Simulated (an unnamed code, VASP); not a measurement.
# TiC in VASP and in the unnamed code

```
CELL_PARAMETERS angstrom
0.00000 2.22892 2.16400
2.22892 0.00000 2.16400
2.22892 2.22892 0.00000
ATOMIC_POSITIONS crystal
Ti 0.00000 0.00000 0.00000
C 0.50000 0.50000 0.50000
```

Change from the starting cell: strain +0.030 along x and y, +0.000 along z, atoms carried along.

Alike in both runs: task single point; functional r2SCAN; k mesh 18 × 18 × 18; occupations gaussian, width 0.15 eV; no spin polarisation.

|  | VASP | unnamed code |
| --- | --- | --- |
| version | VASP 6.6.1 | unnamed code |
| potentials or method | VASP PAW PBE potentials, release 64 (Ti_sv, C) | scalar-relativistic, plane waves, PAW |
| plane-wave cutoff (eV) | 520 | 500 |
| valence electrons in the cell | 16 | 16 |

|  | VASP | unnamed code | unnamed code less VASP |
| --- | --- | --- | --- |
| gap on the k mesh at the Fermi level (eV) | none | none | - |
| pressure (GPa) | -12.6 | -13.4 | -0.83 |
| traceless stress, the component that is largest in VASP (GPa) | 6.36 | 6.25 | -0.112 |

VASP's potentials were made for PBE, not for r2SCAN. A gap of «none» marks a metal or a gap that the smearing closes.

How long it took:

- unnamed code: 16 s of wall time on 1 thread of an Intel Xeon at 2.7 GHz, started by `dft run input.yaml --threads 1 --pin off --max-ram 2560MiB --backend cpu --events-out ev --progress --plain --runs-dir out`.

Each run was timed once on a shared host, so it is rough. A run may also have computed things that aren't shown. The unnamed code was a development build. These times show the scale of the cost.
